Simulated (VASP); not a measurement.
# P (Cmce) in VASP: notebook

The runs below take P through single point, relaxation of the atoms, with PBE.

Everything below comes from runs of VASP 6.6.1. Logs are shortened: lines on timing, memory, paths and dates and some standing lists are left out, and cuts for length are marked.

**1. The cell of the first run**

It takes space group Cmce (No. 64, orthorhombic). The conventional cell has a = 3.311 Å, b = 10.319 Å, c = 4.187 Å, α = 90.00°, β = 90.00°, γ = 90.00°. Within 2.9 Å of P (site symmetry m) lie 3 P at 2.22 to 2.25 Å.

**2. Single point, PBE (z stretched by -3 %, then relaxed in part)**

INCAR reads:

```
PREC     = Accurate       # precision mode
ENCUT    = 520            # plane-wave cutoff, eV
EDIFF    = 1E-6           # SCF threshold, eV
ISMEAR   = -1             # smearing method
SIGMA    = 0.05           # smearing width, eV
LREAL    = False          # projectors in reciprocal space
LASPH    = True           # aspherical terms in the spheres
NELM     = 80             # most SCF steps
ALGO     = Normal         # electronic algorithm
ISIF     = 2              # what is computed and relaxed
LWAVE    = False          # write WAVECAR
LCHARG   = False          # write CHGCAR
GGA      = PE             # functional
NBANDS   = 18             # bands
```

KPOINTS reads:

```
regular mesh
0
Gamma
  15 15 11
```

POSCAR reads:

```
P
1.0
    1.6554500000     -5.1595000000      0.0000000000
    1.6554500000      5.1595000000      0.0000000000
    0.0000000000      0.0000000000      4.1874900000
P
4
Direct
    0.8948653434      0.1051346566      0.0726912855
    0.6051346566      0.3948653434      0.5726912855
    0.1051346566      0.8948653434      0.9273087145
    0.3948653434      0.6051346566      0.4273087145
```

Potentials or basis: VASP PAW PBE potentials, release 64 (P).

Launch:

```console
$ cat potpaw_PBE.64/P/POTCAR > POTCAR
$ mpirun -np 1 vasp_std > vasp.out
```

OUTCAR:

```text
PREC = Accurate
   ENCUT = 520
   EDIFF = 1E-6
   ISMEAR = -1
   LREAL = False
   LASPH = True
   NELM = 80
   ISIF = 2
   GGA = PE

 ion  position               nearest neighbor table
   1  0.895  0.105  0.073-   4 2.22   4 2.22   3 2.25
   2  0.605  0.395  0.573-   3 2.22   3 2.22   4 2.25
   3  0.105  0.895  0.927-   2 2.22   2 2.22   1 2.25
   4  0.395  0.605  0.427-   1 2.22   1 2.22   2 2.25

  LATTYP: Found a base centered orthorhombic cell.
 ALAT       =     3.3109000000
 B/A-ratio  =     3.1166752243
 C/A-ratio  =     1.2647588269

  Lattice vectors:

 A1 = (   1.6554500000,  -5.1595000000,   0.0000000000)
 A2 = (   1.6554500000,   5.1595000000,   0.0000000000)
 A3 = (   0.0000000000,   0.0000000000,   4.1874900000)

Analysis of symmetry for initial positions (statically):
=====================================================================
 Subroutine PRICEL returns:
 Original cell was already a primitive cell.

 Routine SETGRP: Setting up the symmetry group for a
 base centered orthorhombic supercell.

 Subroutine GETGRP returns: Found  8 space group operations
 (whereof  4 operations were pure point group operations)
 out of a pool of  8 trial point group operations.

The static configuration has the point symmetry C_2h.
 The point group associated with its full space group is D_2h.

Analysis of symmetry for dynamics (positions and initial velocities):
=====================================================================
 Subroutine PRICEL returns:
 Original cell was already a primitive cell.

 Routine SETGRP: Setting up the symmetry group for a
 base centered orthorhombic supercell.

 Subroutine GETGRP returns: Found  8 space group operations
 (whereof  4 operations were pure point group operations)
 out of a pool of  8 trial point group operations.

The dynamic configuration has the point symmetry C_2h.
 The point group associated with its full space group is D_2h.

 Subroutine INISYM returns: Found  8 space group operations
 (whereof  4 operations are pure point group operations),
 and found     1 'primitive' translations

----------------------------------------------------------------------------------------

                                     Primitive cell

[... 90 lines left out ...]
   LSORBIT =      F    spin-orbit coupling
   LASPH  =      T    aspherical Exc in radial PAW
   ENCUT  =  520.0 eV  38.22 Ry    6.18 a.u.  10.07 10.07  7.79*2*pi/ulx,y,z
   NELM   =     80;   NELMIN=  2; NELMDL= -5     # of ELM steps
   EDIFF  = 0.1E-05   stopping-criterion for ELM
   LREAL  =      F    real-space projection
   EDIFFG = 0.1E-04   stopping-criterion for IOM
   NSW    =      0    number of steps for IOM
   IBRION =     -1    ionic relax: 0-MD 1-quasi-New 2-CG
   NFREE  =      0    steps in history (QN), initial steepest desc. (CG)
   ISIF   =      2    stress and relaxation
   ISYM   =      2    0-nonsym 1-usesym 2-fastsym
   POTIM  = 0.5000    time-step for ionic-motion
   TEBEG  =    0.0;   TEEND  =   0.0 temperature during run
   PSTRESS=    0.0 pullay stress
   NELECT =      20.0000    total number of electrons
   NUPDOWN=      -1.0000    fix difference up-down
   EMIN   =  10.00;   EMAX   =-10.00  energy-range for DOS
   EFERMI =   0.00;   METHOD = LEGACY
   ISMEAR =    -1;   SIGMA  =   0.05  broadening in eV -4-tet -1-fermi 0-gaus
   EFERMI_NEDOS =   21; number of points for ismear=-14 and -15
   IALGO  =     38    algorithm
   IMIX   =      4    mixing-type and parameters
     AMIX     =   0.40;   BMIX     =  1.00
     AMIX_MAG =   1.60;   BMIX_MAG =  1.00
  volume/ion in A,a.u.               =      17.88       120.68
  Fermi-wavevector in a.u.,A,eV,Ry     =   1.070489  2.022932 15.591561  1.145947
  Thomas-Fermi vector in A             =   2.206201
   LORBIT       =      0    0 simple, 1 ext, 2 COOP (PROOUT), +10 PAW based schemes
   GGA     = PE    functional components
   LHFCALC =     F    Hartree Fock is set to
   AEXX    =    0.0000 exact exchange contribution
   IVDW    =     0    specifies the selected vdW correction
   LEPSILON=     F    determine dielectric tensor
   LRPA    =     F    only Hartree local field effects (RPA)
 non-spin polarized calculation
  energy-cutoff  :      520.00
  volume of cell :       71.53
 maximum number of plane-waves:      1950
   NGX = 21   NGY = 21   NGZ = 15

 number of electron      20.0000000 magnetization

 Free energy of the ion-electron system (eV)
  ---------------------------------------------------
  ext. energy  EPLUGINS =         0.00000000
  ---------------------------------------------------
  free energy    TOTEN  =       -21.39790698 eV

  energy without entropy =      -21.39680816  energy(sigma->0) =      -21.39735757

 E-fermi :   7.2525     XC(G=0): -10.1854

 val. band max:        7.2499245570   @ k =  -0.3333   0.3333   0.0000
 cond. band min:       7.2690810741   @ k =   0.4667   0.2000   0.0000
 fundamental gap:      0.0191565171
 Fermi energy:         7.2524919577

 k-point     1 :       0.0000    0.0000    0.0000
  band No.  band energies     occupation
      1      -8.7307      2.00000
      2      -5.4789      2.00000
      3      -1.9103      2.00000
      4       0.0132      2.00000
      5       2.1383      2.00000
      6       2.9103      2.00000
[... 481 lines left out ...]
      5       1.1352      2.00000
      6       1.7508      2.00000
[... 10 lines left out ...]
     17      13.7689      0.00000
     18      15.1515      0.00000

 [... further k-points ...]

------------------------ aborting loop because EDIFF is reached ----------------------------------------

  FORCE on cell =-STRESS in cart. coord.  units (eV):
  Direction    XX          YY          ZZ          XY          YZ          ZX
  --------------------------------------------------------------------------------------
  -------------------------------------------------------------------------------------
  Total        1.5571580      1.0929110      1.4940258      0.0000000      0.0000000      0.0000000
  in kB       34.8767334     24.4786759     33.4627187      0.0000000      0.0000000      0.0000000
  external PRESSURE =      30.9393760 kB  Pullay stress =       0.0000000 kB

 VOLUME and BASIS-vectors are now :
 -----------------------------------------------------------------------------
  energy-cutoff  :      520.00
  volume of cell :       71.53
      direct lattice vectors                 reciprocal lattice vectors
     1.655450000 -5.159500000  0.000000000     0.302032680 -0.096908615  0.000000000
     1.655450000  5.159500000  0.000000000     0.302032680  0.096908615  0.000000000
     0.000000000  0.000000000  4.187490000     0.000000000  0.000000000  0.238806540

 POSITION                                       TOTAL-FORCE (eV/Angst)
 -----------------------------------------------------------------------------------
      1.65545     -4.07462      0.30439         0.000000     -0.044677      0.039199
      1.65545     -1.08488      2.39814         0.000000      0.044677      0.039199
      1.65545      4.07462      3.88310         0.000000      0.044677     -0.039199
      1.65545      1.08488      1.78935         0.000000     -0.044677     -0.039199
 -----------------------------------------------------------------------------------
    total drift:                               -0.000000     -0.000000      0.000000

  FREE ENERGIE OF THE ION-ELECTRON SYSTEM (eV)
  ---------------------------------------------------
  free  energy   TOTEN  =       -21.3979069786 eV

  energy  without entropy=      -21.3968081572  energy(sigma->0) =      -21.39735757
```

Wall time 11 min (1 thread of Intel Xeon 8259CL, shared host); peak memory 0.46 GiB.

What came out:

```yaml
Free_energy: -21.3979 eV
Pressure: 3.1 GPa
Largest_force: 0.059 eV/Å
Band_gap_on_the_k_mesh: zero (bands 10 and 11 overlap by 0.10 eV)
```

Forces on the atoms (eV/Å):
```
P    0.000 -0.045  0.039
P    0.000  0.045  0.039
P    0.000  0.045 -0.039
P    0.000 -0.045 -0.039
```

Stress tensor (GPa, compression positive):
```
3.49 0.00 0.00
0.00 2.45 0.00
0.00 0.00 3.35
```

Levels at points of the mesh, in eV from the Fermi level:
```
           k point  band 6  band 7  band 8  band 9  band 10  band 11  band 12  band 13  band 14  band 15
(0.00, 0.00, 0.00)   -4.34   -4.05   -2.92   -2.60    -1.33     0.96     1.24     1.96     3.43     5.49
```

Caveat: the cell differs from its parent crystal (z stretched by -3 %, then relaxed in part); the cell stands under pressure.

**3. Single point, PBE (18.07 Å³/atom)**

This run uses another cell than the first one, of 18.07 Å³/atom.

INCAR reads:

```
PREC = Accurate
ENCUT = 520
EDIFF = 1E-7
ISMEAR = -1
SIGMA = 0.05
LREAL = F
LASPH = T
NELM = 100
ALGO = Normal
ISIF = 2
LWAVE = F
LCHARG = T
GGA = PE
LELF = T
LVHAR = T
NBANDS = 18
```

KPOINTS is that of step 2.

POSCAR reads:

```
P
1.0
    1.6443392625     -5.1248714398      0.0000000000
    1.6443392625      5.1248714398      0.0000000000
    0.0000000000      0.0000000000      4.2880259726
P
4
Direct
    0.8947939802      0.1052060198      0.0760118787
    0.6052060198      0.3947939802      0.5760118787
    0.1052060198      0.8947939802      0.9239881213
    0.3947939802      0.6052060198      0.4239881213
```

Potentials or basis: VASP PAW PBE potentials, release 64 (P).

Launch:

```console
$ cat potpaw_PBE.64/P/POTCAR > POTCAR
$ mpirun -np 1 vasp_std > vasp.out
```

OUTCAR:

```text
PREC = Accurate
   ENCUT = 520
   EDIFF = 1E-7
   ISMEAR = -1
   LREAL = F
   LASPH = T
   NELM = 100
   ISIF = 2
   GGA = PE

 ion  position               nearest neighbor table
   1  0.895  0.105  0.076-   4 2.22   4 2.22   3 2.25
   2  0.605  0.395  0.576-   3 2.22   3 2.22   4 2.25
   3  0.105  0.895  0.924-   2 2.22   2 2.22   1 2.25
   4  0.395  0.605  0.424-   1 2.22   1 2.22   2 2.25

  LATTYP: Found a base centered orthorhombic cell.
 ALAT       =     3.2886785250
 B/A-ratio  =     3.1166752243
 C/A-ratio  =     1.3038750793

  Lattice vectors:

 A1 = (   1.6443392625,  -5.1248714398,   0.0000000000)
 A2 = (   1.6443392625,   5.1248714398,   0.0000000000)
 A3 = (   0.0000000000,   0.0000000000,   4.2880259726)

Analysis of symmetry for initial positions (statically):
=====================================================================
 Subroutine PRICEL returns:
 Original cell was already a primitive cell.

 Routine SETGRP: Setting up the symmetry group for a
 base centered orthorhombic supercell.

 Subroutine GETGRP returns: Found  8 space group operations
[... 171 lines left out ...]

 val. band max:        7.1731103577   @ k =   0.4667   0.4000   0.0000
 cond. band min:       7.1904727735   @ k =   0.4667   0.4000   0.0000
 fundamental gap:      0.0173624158
 Fermi energy:         7.1732892815

 k-point     1 :       0.0000    0.0000    0.0000
  band No.  band energies     occupation
      1      -8.8048      2.00000
      2      -5.6159      2.00000
      3      -2.2223      2.00000
      4      -0.0478      2.00000
      5       2.0913      2.00000
      6       2.6700      2.00000
[... 481 lines left out ...]
      5       1.0601      2.00000
      6       1.4505      2.00000
[... 10 lines left out ...]
     17      13.7167      0.00000
     18      15.2985      0.00000

 [... further k-points ...]

------------------------ aborting loop because EDIFF is reached ----------------------------------------

  FORCE on cell =-STRESS in cart. coord.  units (eV):
  Direction    XX          YY          ZZ          XY          YZ          ZX
  --------------------------------------------------------------------------------------
  -------------------------------------------------------------------------------------
  Total        1.6558003      1.3490578      1.0956512      0.0000000     -0.0000000      0.0000000
  in kB       36.7076632     29.9074471     24.2896411      0.0000000     -0.0000000      0.0000000
  external PRESSURE =      30.3015838 kB  Pullay stress =       0.0000000 kB

 VOLUME and BASIS-vectors are now :
 -----------------------------------------------------------------------------
  energy-cutoff  :      520.00
  volume of cell :       72.27
      direct lattice vectors                 reciprocal lattice vectors
     1.644339262 -5.124871440  0.000000000     0.304073503 -0.097563423  0.000000000
     1.644339262  5.124871440  0.000000000     0.304073503  0.097563423  0.000000000
     0.000000000  0.000000000  4.288025973     0.000000000  0.000000000  0.233207543

 POSITION                                       TOTAL-FORCE (eV/Angst)
 -----------------------------------------------------------------------------------
      1.64434     -4.04654      0.32594         0.000000     -0.040259      0.044223
      1.64434     -1.07833      2.46995         0.000000      0.040259      0.044223
      1.64434      4.04654      3.96209         0.000000      0.040259     -0.044223
      1.64434      1.07833      1.81807         0.000000     -0.040259     -0.044223
 -----------------------------------------------------------------------------------
    total drift:                               -0.000000      0.000000     -0.000000

  FREE ENERGIE OF THE ION-ELECTRON SYSTEM (eV)
  ---------------------------------------------------
  free  energy   TOTEN  =       -21.4120408734 eV

  energy  without entropy=      -21.4107812017  energy(sigma->0) =      -21.41141104
```

Wall time 13 min (1 thread of Intel Xeon 8259CL, shared host); peak memory 0.47 GiB.

What came out:

| Property | Result |
| --- | --- |
| Free energy | -21.4120 eV |
| Pressure | 3.0 GPa |
| Largest force | 0.060 eV/Å |
| Band gap on the k mesh | zero (bands 10 and 11 overlap by 0.28 eV) |

Forces in eV/Å, atoms in the order of the input:
```
P    0.000 -0.040  0.044
P    0.000  0.040  0.044
P    0.000  0.040 -0.044
P    0.000 -0.040 -0.044
```

Caveat: the cell stands under pressure.

**4. Relaxation of the atoms, PBE (z stretched by +2 %)**

INCAR reads:

```
SYSTEM = P
PREC     = Accurate       ! precision mode
ENCUT    = 520            ! plane-wave cutoff, eV
EDIFF    = 1E-6           ! SCF threshold, eV
ISMEAR   = -1             ! smearing method
SIGMA    = 0.05           ! smearing width, eV
LREAL    = .False.        ! projectors in reciprocal space
LASPH    = .True.         ! aspherical terms in the spheres
NELM     = 60             ! most SCF steps
ALGO     = Normal         ! electronic algorithm
ISIF     = 2              ! what is computed and relaxed
LWAVE    = .False.        ! write WAVECAR
LCHARG   = .False.        ! write CHGCAR
GGA      = PE             ! functional
IBRION   = 2              ! ionic algorithm
NSW      = 80             ! ionic steps
EDIFFG   = -0.02          ! ionic threshold
KPAR     = 4
```

KPOINTS reads:

```
Automatic mesh
0
Gamma
  15 15 11
  0 0 0
```

POSCAR reads:

```
P
1.0
    1.6554500000     -5.1595000000      0.0000000000
    1.6554500000      5.1595000000      0.0000000000
    0.0000000000      0.0000000000      4.4033400000
P
4
Direct
    0.8957285352      0.1042714648      0.0774954079
    0.6042714648      0.3957285352      0.5774954079
    0.1042714648      0.8957285352      0.9225045921
    0.3957285352      0.6042714648      0.4225045921
```

Launch:

```console
$ cat potpaw_PBE.64/P/POTCAR > POTCAR
$ mpirun -np 4 vasp_std > vasp.out
```

It took 5.7 min on 4 MPI ranks of Intel Xeon Platinum 8488C (Sapphire Rapids), shared host; peak memory 0.44 GiB.

Results (log left out):

```
Free energy                  : -21.4542 eV
Energy gained by relaxing    : 2.9 meV/atom
Ionic steps                  : 4
Pressure after relaxing      : 1.7 GPa
Largest force after relaxing : 0.014 eV/Å
Band gap on the k mesh       : zero (bands 10 and 11 overlap by 0.15 eV)
```

Forces on the atoms (eV/Å):
```
P    0.000 -0.014 -0.003
P    0.000  0.014 -0.003
P    0.000  0.014  0.003
P    0.000 -0.014  0.003
```

Stress tensor (GPa, compression positive):
```
1.24 0.00 0.00
0.00 2.66 0.00
0.00 0.00 1.14
```

The path:
```tsv
step	energy change (eV)	largest force (eV/Å)	pressure (GPa)
1	0.0000	0.3245	0.56
2	-0.0109	0.0673	1.44
3	-0.0110	0.0685	1.51
4	-0.0116	0.0142	1.68
```

Final structure:
```
CELL_PARAMETERS angstrom
1.65545 -5.15950 0.00000
1.65545 5.15950 0.00000
0.00000 0.00000 4.40334
ATOMIC_POSITIONS crystal
P 0.89651 0.10349 0.08108
P 0.60349 0.39651 0.58108
P 0.10349 0.89651 0.91892
P 0.39651 0.60349 0.41892
```

Levels at points of the mesh, in eV from the Fermi level:
| k point | band 8 | band 9 | band 10 | band 11 | band 12 | band 13 |
| --- | --- | --- | --- | --- | --- | --- |
| (0.00, 0.00, 0.00) | -2.94 | -2.63 | -1.58 | 0.60 | 1.12 | 1.81 |

Caveat: the cell differs from its parent crystal (z stretched by +2 %).

(Continued in part 2 of 2.)

The gap in the log of VASP goes by the Fermi energy; the results here count the filled bands.